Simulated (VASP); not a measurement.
# HPbNO4 (Pmmn) in VASP: settings compared

HPbNO4 is run at these levels: revPBE, PBE0, PBE; tasks: single point.

Everything below comes from runs of VASP 6.6.1. Logs are shortened: lines on timing, memory, paths and dates and some standing lists are left out, and cuts for length are marked.

## (1) The cell of the first run

Symmetry: Pmmn, No. 59, orthorhombic system. Conventional cell: a = 4.925 Å, b = 5.597 Å, c = 7.243 Å, α = 90.00°, β = 90.00°, γ = 90.00°. H (site symmetry mm2) has 1 O at 0.97 Å within 1.3 Å. Pb (site symmetry mm2) has 11 O at 2.55 to 3.40 Å and 1 N at 2.98 Å and 4 H at 2.99 to 3.02 Å within 3.5 Å. Within 1.6 Å of N (site symmetry mm2) lie 3 O at 1.22 to 1.29 Å. O (site symmetry mm2) has 1 H at 0.97 Å within 1.3 Å. O (site symmetry m) has 1 N at 1.29 Å within 1.7 Å. O (site symmetry mm2) has 1 N at 1.22 Å within 1.6 Å.

## (2) Single point, revPBE

Contents of INCAR:

```
ALGO = Normal ; EDIFF = 1E-6
ENCUT = 520 ; GGA = RE
ISIF = 2 ; ISMEAR = -1
LASPH = True ; LCHARG = True
LELF = True ; LREAL = False
LVHAR = True ; LWAVE = False
NBANDS = 57 ; NELM = 80
PREC = Accurate ; SIGMA = 0.05
```

Contents of KPOINTS:

```
k-points
0
Gamma
  6 5 4
```

Contents of POSCAR:

```
HPbNO4
1.0
    4.9245300000      0.0000000000      0.0000000000
    0.0000000000      5.5972000000      0.0000000000
    0.0000000000      0.0000000000      7.2434700000
H Pb N O
2 2 2 8
Direct
    0.0000000000      0.5000000000      0.1931700000
    0.5000000000      0.0000000000      0.8068300000
    0.5000000000      0.5000000000      0.9525700000
    0.0000000000      0.0000000000      0.0474300000
    0.0000000000      0.0000000000      0.6365400000
    0.5000000000      0.5000000000      0.3634600000
    0.0000000000      0.5000000000      0.0586000000
    0.5000000000      0.0000000000      0.9414000000
    0.0000000000      0.1956900000      0.7299500000
    0.0000000000      0.8043100000      0.7299500000
    0.0000000000      0.0000000000      0.4675000000
    0.5000000000      0.6956900000      0.2700500000
    0.5000000000      0.3043100000      0.2700500000
    0.5000000000      0.5000000000      0.5325000000
```

Potentials or basis: VASP PAW PBE potentials, release 64 (H, Pb_d, N, O).

Started as:

```console
$ cat potpaw_PBE.64/H/POTCAR potpaw_PBE.64/Pb_d/POTCAR potpaw_PBE.64/N/POTCAR potpaw_PBE.64/O/POTCAR > POTCAR
$ mpirun -np 1 vasp_std > vasp.out
```

OUTCAR:

```text
EDIFF = 1E-6
   ENCUT = 520
   GGA = RE
   ISIF = 2
   ISMEAR = -1
   LASPH = True
   LREAL = False
   NELM = 80
   PREC = Accurate

 ion  position               nearest neighbor table
   1  0.000  0.500  0.193-   7 0.97
   2  0.500  0.000  0.807-   8 0.97
   3  0.500  0.500  0.953-  12 2.55  13 2.55   7 2.58   7 2.58   8 2.80   8 2.80  14 3.04   4 3.79
                             4 3.79   4 3.79   4 3.79
   4  0.000  0.000  0.047-   9 2.55  10 2.55   8 2.58   8 2.58   7 2.80   7 2.80  11 3.04   3 3.79
                             3 3.79   3 3.79   3 3.79
   5  0.000  0.000  0.637-  11 1.22  10 1.29   9 1.29
   6  0.500  0.500  0.363-  14 1.22  13 1.29  12 1.29
   7  0.000  0.500  0.059-   1 0.97   3 2.58   3 2.58   4 2.80   4 2.80
   8  0.500  0.000  0.941-   2 0.97   4 2.58   4 2.58   3 2.80   3 2.80
   9  0.000  0.196  0.730-   5 1.29   4 2.55
  10  0.000  0.804  0.730-   5 1.29   4 2.55
  11  0.000  0.000  0.468-   5 1.22   4 3.04
  12  0.500  0.696  0.270-   6 1.29   3 2.55
  13  0.500  0.304  0.270-   6 1.29   3 2.55
  14  0.500  0.500  0.532-   6 1.22   3 3.04

  LATTYP: Found a simple orthorhombic cell.
 ALAT       =     4.9245300000
 B/A-ratio  =     1.1365957767
 C/A-ratio  =     1.4708956997

  Lattice vectors:

 A1 = (   4.9245300000,   0.0000000000,   0.0000000000)
 A2 = (   0.0000000000,   5.5972000000,   0.0000000000)
 A3 = (   0.0000000000,   0.0000000000,   7.2434700000)

Analysis of symmetry for initial positions (statically):
=====================================================================
 Subroutine PRICEL returns:
 Original cell was already a primitive cell.

 Routine SETGRP: Setting up the symmetry group for a
 simple orthorhombic supercell.

 Subroutine GETGRP returns: Found  8 space group operations
 (whereof  4 operations were pure point group operations)
 out of a pool of  8 trial point group operations.

The static configuration has the point symmetry C_2v.
 The point group associated with its full space group is D_2h.

Analysis of symmetry for dynamics (positions and initial velocities):
=====================================================================
 Subroutine PRICEL returns:
 Original cell was already a primitive cell.

 Routine SETGRP: Setting up the symmetry group for a
 simple orthorhombic supercell.

 Subroutine GETGRP returns: Found  8 space group operations
 (whereof  4 operations were pure point group operations)
 out of a pool of  8 trial point group operations.

The dynamic configuration has the point symmetry C_2v.
 The point group associated with its full space group is D_2h.

 Subroutine INISYM returns: Found  8 space group operations
 (whereof  4 operations are pure point group operations),
 and found     1 'primitive' translations

----------------------------------------------------------------------------------------

                                     Primitive cell

  volume of cell :     199.6560

  direct lattice vectors                    reciprocal lattice vectors
     4.924530000  0.000000000  0.000000000     0.203065064  0.000000000  0.000000000
     0.000000000  5.597200000  0.000000000     0.000000000  0.178660759  0.000000000
     0.000000000  0.000000000  7.243470000     0.000000000  0.000000000  0.138055380

  length of vectors
     4.924530000  5.597200000  7.243470000     0.203065064  0.178660759  0.138055380

  position of ions in fractional coordinates (direct lattice)
     0.000000000  0.500000000  0.193170000
     0.500000000  0.000000000  0.806830000
     0.500000000  0.500000000  0.952570000
     0.000000000  0.000000000  0.047430000
     0.000000000  0.000000000  0.636540000
     0.500000000  0.500000000  0.363460000
     0.000000000  0.500000000  0.058600000
     0.500000000  0.000000000  0.941400000
     0.000000000  0.195690000  0.729950000
     0.000000000  0.804310000  0.729950000
     0.000000000  0.000000000  0.467500000
     0.500000000  0.695690000  0.270050000
     0.500000000  0.304310000  0.270050000
     0.500000000  0.500000000  0.532500000

[... 51 lines left out ...]
     AMIX     =   0.40;   BMIX     =  1.00
     AMIX_MAG =   1.60;   BMIX_MAG =  1.00
  volume/ion in A,a.u.               =      14.26        96.24
  Fermi-wavevector in a.u.,A,eV,Ry     =   1.245876  2.354365 21.119072  1.552208
  Thomas-Fermi vector in A             =   2.380079
   LORBIT       =      0    0 simple, 1 ext, 2 COOP (PROOUT), +10 PAW based schemes
   GGA     = RE    functional components
   LHFCALC =     F    Hartree Fock is set to
   AEXX    =    0.0000 exact exchange contribution
   IVDW    =     0    specifies the selected vdW correction
   LEPSILON=     F    determine dielectric tensor
   LRPA    =     F    only Hartree local field effects (RPA)
 non-spin polarized calculation
  energy-cutoff  :      520.00
  volume of cell :      199.66
 maximum number of plane-waves:      5405
 NGX is ok and might be reduce to    40

 number of electron      87.9999965 magnetization

 Free energy of the ion-electron system (eV)
  ---------------------------------------------------
  ext. energy  EPLUGINS =         0.00000000
  ---------------------------------------------------
  free energy    TOTEN  =       -76.90487084 eV

  energy without entropy =      -76.90487084  energy(sigma->0) =      -76.90487084

 E-fermi :   1.9882     XC(G=0):  -8.4510

 val. band max:        0.8277749124   @ k =   0.0000   0.0000   0.0000
 cond. band min:       3.7459453459   @ k =   0.5000   0.4000   0.0000
 fundamental gap:      2.9181704335
 Fermi energy:         1.9881593171

 k-point     1 :       0.0000    0.0000    0.0000
  band No.  band energies     occupation
      1     -24.7941      2.00000
      2     -24.7644      2.00000
      3     -19.6423      2.00000
      4     -19.6236      2.00000
      5     -18.8681      2.00000
      6     -18.8552      2.00000
[... 1405 lines left out ...]
     55       9.6440      0.00000
     56       9.6440      0.00000

 [... further k-points ...]

 [bands above 56 left out]

------------------------ aborting loop because EDIFF is reached ----------------------------------------

  FORCE on cell =-STRESS in cart. coord.  units (eV):
  Direction    XX          YY          ZZ          XY          YZ          ZX
  --------------------------------------------------------------------------------------
  -------------------------------------------------------------------------------------
  Total        1.8841462      3.6441184      4.7547478      0.0000000      0.0000000      0.0000000
  in kB       15.1196904     29.2429230     38.1553807      0.0000000      0.0000000      0.0000000
  external PRESSURE =      27.5059980 kB  Pullay stress =       0.0000000 kB

 VOLUME and BASIS-vectors are now :
 -----------------------------------------------------------------------------
  energy-cutoff  :      520.00
  volume of cell :      199.66
      direct lattice vectors                 reciprocal lattice vectors
     4.924530000  0.000000000  0.000000000     0.203065064  0.000000000  0.000000000
     0.000000000  5.597200000  0.000000000     0.000000000  0.178660759  0.000000000
     0.000000000  0.000000000  7.243470000     0.000000000  0.000000000  0.138055380

 POSITION                                       TOTAL-FORCE (eV/Angst)
 -----------------------------------------------------------------------------------
      0.00000      2.79860      1.39922        -0.000000      0.000000      0.052483
      2.46226      0.00000      5.84425        -0.000000      0.000000     -0.052483
      2.46226      2.79860      6.89991        -0.000000      0.000000     -0.090661
      0.00000      0.00000      0.34356        -0.000000      0.000000      0.090661
      0.00000      0.00000      4.61076        -0.000000      0.000000      0.235180
      2.46226      2.79860      2.63271        -0.000000      0.000000     -0.235180
      0.00000      2.79860      0.42447        -0.000000      0.000000      0.003142
      2.46226      0.00000      6.81900        -0.000000      0.000000     -0.003142
      0.00000      1.09532      5.28737         0.000000      0.446827      0.200384
      0.00000      4.50188      5.28737        -0.000000     -0.446827      0.200384
      0.00000      0.00000      3.38632        -0.000000      0.000000     -0.785229
      2.46226      3.89392      1.95610        -0.000000      0.446827     -0.200384
      2.46226      1.70328      1.95610        -0.000000     -0.446827     -0.200384
      2.46226      2.79860      3.85715        -0.000000      0.000000      0.785229
 -----------------------------------------------------------------------------------
    total drift:                               -0.000000      0.000000      0.000000

  FREE ENERGIE OF THE ION-ELECTRON SYSTEM (eV)
  ---------------------------------------------------
  free  energy   TOTEN  =       -76.9048708378 eV

  energy  without entropy=      -76.9048708377  energy(sigma->0) =      -76.90487084
```

It took 9.3 min on 1 thread of Intel Xeon Platinum 8175M at 2.50GHz (Skylake/Cascade Lake), shared host; peak memory 0.49 GiB.

Results:

```
Free energy            : -76.9049 eV
Pressure               : 2.8 GPa
Largest force          : 0.785 eV/Å
Band gap on the k mesh : 2.92 eV (least direct gap 3.03 eV)
```

Forces in eV/Å, atoms in the order of the input:
```
H    0.000  0.000  0.052
H    0.000  0.000 -0.052
Pb   0.000  0.000 -0.091
Pb   0.000  0.000  0.091
N    0.000  0.000  0.235
N    0.000  0.000 -0.235
O    0.000  0.000  0.003
O    0.000  0.000 -0.003
O    0.000  0.447  0.200
O    0.000 -0.447  0.200
O    0.000  0.000 -0.785
O    0.000  0.447 -0.200
O    0.000 -0.447 -0.200
O    0.000  0.000  0.785
```

Levels at points of the mesh, in eV from the valence-band top:
| k point | band 40 | band 41 | band 42 | band 43 | band 44 | band 45 | band 46 | band 47 | band 48 | band 49 |
| --- | --- | --- | --- | --- | --- | --- | --- | --- | --- | --- |
| (0.00, 0.00, 0.00) | -1.56 | -1.37 | -1.26 | -0.30 | 0.00 | 3.21 | 3.87 | 5.27 | 5.36 | 5.51 |
| (0.50, 0.00, 0.00) | -1.29 | -0.63 | -0.63 | -0.16 | -0.16 | 3.45 | 3.45 | 4.90 | 4.90 | 5.89 |
| (0.00, 0.00, 0.50) | -1.49 | -1.39 | -1.32 | -0.20 | -0.10 | 3.27 | 3.80 | 4.46 | 5.28 | 5.40 |
| (0.50, 0.00, 0.50) | -1.30 | -0.66 | -0.66 | -0.15 | -0.15 | 3.52 | 3.52 | 4.73 | 4.73 | 5.79 |

Caveat: the standard files for N, O and F lose accuracy on very short bonds; the PAW data sets were made with another functional, which shifts forces and pressure a little; spin-orbit coupling is left out, which moves the levels of the heavy elements. A k mesh can miss the band edges.

## (3) Single point, PBE0

POSCAR is that of step 2.

Contents of INCAR.step1:

```
SYSTEM = HPbNO4
PREC = Accurate
ENCUT = 520
EDIFF = 1E-5
ISMEAR = -1
SIGMA = 0.05
LREAL = .FALSE.
LASPH = .TRUE.
NELM = 80
ALGO = Normal
ISIF = 2
LWAVE = .TRUE.
LCHARG = .FALSE.
NBANDS = 57
GGA = PE
KPAR = 2
```

Contents of INCAR.step2:

```
SYSTEM = HPbNO4
PREC = Accurate
ENCUT = 520
EDIFF = 1E-7
ISMEAR = -1
SIGMA = 0.05
LREAL = .FALSE.
LASPH = .TRUE.
NELM = 80
ALGO = Normal
ISIF = 2
LWAVE = .FALSE.
LCHARG = .FALSE.
GGA = PE
LHFCALC = .TRUE.
AEXX = 0.25
PRECFOCK = Fast
NBANDS = 57
ISTART = 1
KPAR = 2
```

Contents of KPOINTS:

```
regular mesh
0
G
  3 2 2
  0 0 0
```

Potentials or basis: VASP PAW PBE potentials, release 64 (H, Pb_d, N, O).

Started as:

```console
$ cat potpaw_PBE.64/H/POTCAR potpaw_PBE.64/Pb_d/POTCAR potpaw_PBE.64/N/POTCAR potpaw_PBE.64/O/POTCAR > POTCAR
$ cp INCAR.step1 INCAR
$ mpirun -np 2 vasp_std > vasp.out
$ cp INCAR.step2 INCAR
$ mpirun -np 2 vasp_std > vasp.out
```

It took 28 min on 2 MPI ranks of Intel Xeon Platinum 8259CL at 2.50GHz (Skylake/Cascade Lake), shared host; peak memory 0.38 GiB.

The run converged. Its results:

| Property | Result |
| --- | --- |
| Free energy | -108.8798 eV |
| Pressure | -3.4 GPa |
| Largest force | 1.005 eV/Å |
| Band gap on the k mesh | 5.15 eV (least direct gap 5.19 eV) |

Forces on the atoms (eV/Å):
```
H    0.000  0.000 -0.411
H    0.000  0.000  0.411
Pb   0.000  0.000  0.147
Pb   0.000  0.000 -0.147
N    0.000  0.000  0.106
N    0.000  0.000 -0.106
O    0.000  0.000  0.359
O    0.000  0.000 -0.359
O    0.000 -0.920 -0.405
O    0.000  0.920 -0.405
O    0.000  0.000  0.908
O    0.000 -0.920  0.405
O    0.000  0.920  0.405
O    0.000  0.000 -0.908
```

Stress tensor (GPa, compression positive):
```
-1.63  0.00  0.00
 0.00 -3.59  0.00
 0.00  0.00 -5.02
```

Levels at points of the mesh, in eV from the valence-band top:
```csv
k point,band 42,band 43,band 44,band 45,band 46,band 47
"(0.00, 0.00, 0.00)",-1.30,-0.69,-0.34,5.47,6.30,7.41
"(0.00, 0.50, 0.00)",-0.83,-0.44,-0.44,6.04,6.04,6.36
"(0.00, 0.00, 0.50)",-1.37,-0.57,-0.48,5.57,6.18,6.55
"(0.00, 0.50, 0.50)",-0.79,-0.36,-0.36,6.08,6.08,6.14
```

Caveat: the k points lie up to 0.56 Å⁻¹ apart; the standard files for N, O and F lose accuracy on very short bonds; the PAW data sets were made with another functional, which shifts forces and pressure a little; spin-orbit coupling is left out, which moves the levels of the heavy elements. A k mesh can miss the band edges.

## (4) Single point, PBE

Contents of INCAR:

```
PREC = Accurate
ENCUT = 520
EDIFF = 1E-6
ISMEAR = -1
SIGMA = 0.05
LREAL = F
LASPH = T
NELM = 60
ALGO = Normal
ISIF = 2
LWAVE = F
LCHARG = F
GGA = PE
NBANDS = 57
```

Contents of KPOINTS:

```
regular mesh
0
Gamma
  8 7 5
```

POSCAR is that of step 3.

Started as:

```console
$ cat potpaw_PBE.64/H/POTCAR potpaw_PBE.64/Pb_d/POTCAR potpaw_PBE.64/N/POTCAR potpaw_PBE.64/O/POTCAR > POTCAR
$ mpirun -np 1 vasp_std > vasp.out
```

Wall time 21 min (1 thread of Intel Xeon (Emerald Rapids), shared host); peak memory 0.64 GiB.

The run converged. Its results:

```
Free energy            : -80.2975 eV
Pressure               : 0.7 GPa
Largest force          : 0.568 eV/Å
Band gap on the k mesh : 2.80 eV (least direct gap 2.89 eV)
```

Forces in eV/Å, atoms in the order of the input:
```
H    0.000  0.000  0.126
H    0.000  0.000 -0.126
Pb   0.000  0.000 -0.029
Pb   0.000  0.000  0.029
N    0.000  0.000  0.198
N    0.000  0.000 -0.198
O    0.000  0.000 -0.110
O    0.000  0.000  0.110
O    0.000  0.267  0.169
O    0.000 -0.267  0.169
O    0.000  0.000 -0.568
O    0.000  0.267 -0.169
O    0.000 -0.267 -0.169
O    0.000  0.000  0.568
```

Stress tensor (GPa, compression positive):
```
-0.22  0.00  0.00
 0.00  0.73  0.00
 0.00  0.00  1.51
```

Levels at points of the mesh, in eV from the valence-band top:
```csv
k point,band 41,band 42,band 43,band 44,band 45,band 46,band 47,band 48
"(0.00, 0.00, 0.00)",-1.38,-1.27,-0.31,0.00,3.16,3.84,5.16,5.24
"(0.50, 0.00, 0.00)",-0.63,-0.63,-0.16,-0.16,3.40,3.40,4.83,4.83
```

Caveat: the standard files for N, O and F lose accuracy on very short bonds; spin-orbit coupling is left out, which moves the levels of the heavy elements. A k mesh can miss the band edges.

## (5) Single point, PBE

This run uses another cell than the first one, of 14.83 Å³/atom.

Contents of INCAR:

```
PREC     = Accurate       # precision mode
ENCUT    = 520            # plane-wave cutoff, eV
EDIFF    = 1E-6           # SCF threshold, eV
ISMEAR   = -1             # smearing method
SIGMA    = 0.05           # smearing width, eV
LREAL    = False          # projectors in reciprocal space
LASPH    = True           # aspherical terms in the spheres
NELM     = 80             # most SCF steps
ALGO     = Normal         # electronic algorithm
ISIF     = 2              # what is computed and relaxed
LWAVE    = False          # write WAVECAR
LCHARG   = False          # write CHGCAR
GGA      = PE             # functional
NBANDS   = 57             # bands
```

Contents of KPOINTS:

```
Automatic mesh
0
Gamma
  6 5 4
```

POSCAR, as its differences from that of step 4:

```diff
@@ -2,5 +2,5 @@
 1.0
-    4.9245300000      0.0000000000      0.0000000000
-    0.0000000000      5.5972000000      0.0000000000
-    0.0000000000      0.0000000000      7.2434700000
+    4.9893338789      0.0000000000      0.0000000000
+    0.0000000000      5.6708558151      0.0000000000
+    0.0000000000      0.0000000000      7.3387897468
 H Pb N O
```

Started as:

```console
$ cat potpaw_PBE.64/H/POTCAR potpaw_PBE.64/Pb_d/POTCAR potpaw_PBE.64/N/POTCAR potpaw_PBE.64/O/POTCAR > POTCAR
$ mpirun -np 1 vasp_std > vasp.out
```

It took 8.6 min on 1 thread of Intel Xeon 8481C, shared host; peak memory 0.51 GiB.

It converged, with:

```yaml
Free_energy: -80.2529 eV
Pressure: -2.9 GPa
Largest_force: 0.644 eV/Å
Band_gap_on_the_k_mesh: 2.74 eV (least direct gap 2.91 eV)
```

Forces on the atoms (eV/Å):
```
H    0.000  0.000 -0.453
H    0.000  0.000  0.453
Pb   0.000  0.000  0.238
Pb   0.000  0.000 -0.238
N    0.000  0.000 -0.027
N    0.000  0.000  0.027
O    0.000  0.000  0.366
O    0.000  0.000 -0.366
O    0.000 -0.538 -0.211
O    0.000  0.538 -0.211
O    0.000  0.000  0.644
O    0.000 -0.538  0.211
O    0.000  0.538  0.211
O    0.000  0.000 -0.644
```

Stress tensor (GPa, compression positive):
```
-1.44  0.00  0.00
 0.00 -2.98  0.00
 0.00  0.00 -4.16
```

Levels at points of the mesh, in eV from the valence-band top:
```csv
k point,band 41,band 42,band 43,band 44,band 45,band 46,band 47,band 48
"(0.00, 0.00, 0.00)",-1.31,-1.21,-0.29,0.00,3.06,3.69,4.96,5.06
"(0.50, 0.00, 0.00)",-0.65,-0.65,-0.15,-0.15,3.27,3.27,4.62,4.62
"(0.00, 0.00, 0.50)",-1.33,-1.27,-0.20,-0.10,3.11,3.62,4.15,5.01
"(0.50, 0.00, 0.50)",-0.69,-0.69,-0.14,-0.14,3.34,3.34,4.44,4.44
```

Caveat: the standard files for N, O and F lose accuracy on very short bonds; spin-orbit coupling is left out, which moves the levels of the heavy elements. A k mesh can miss the band edges.

## (6) The runs side by side

```csv
level,cell,k mesh,grid for exact exchange (PRECFOCK),share of exact exchange,gap on the mesh (eV),pressure (GPa),largest force (eV/Å)
revPBE,"a = 4.925, b = 5.597, c = 7.243 Å, 14 atoms",6 × 5 × 4,-,-,2.92,2.8,0.79
PBE0,"a = 4.925, b = 5.597, c = 7.243 Å, 14 atoms",3 × 2 × 2,Fast,0.25,5.15,-3.4,1.00
PBE,"a = 4.925, b = 5.597, c = 7.243 Å, 14 atoms",8 × 7 × 5,-,-,2.80,0.7,0.57
PBE,"a = 4.989, b = 5.671, c = 7.339 Å, 14 atoms",6 × 5 × 4,-,-,2.74,-2.9,0.64
```

Alike in all rows: task single point; potentials or basis VASP PAW PBE potentials, release 64 (H, Pb_d, N, O); no spin polarisation; cutoff (eV) 520; smearing fermi-dirac 0.05 eV.

Caveats: some runs use coarse meshes; the standard files for N, O and F lose accuracy on very short bonds; spin-orbit coupling is left out, which moves the levels of the heavy elements; the PAW data sets were made with another functional, which shifts forces and pressure a little (at least some runs).

Total energies depend on the potentials used, so only differences within one code and one set of settings carry meaning.
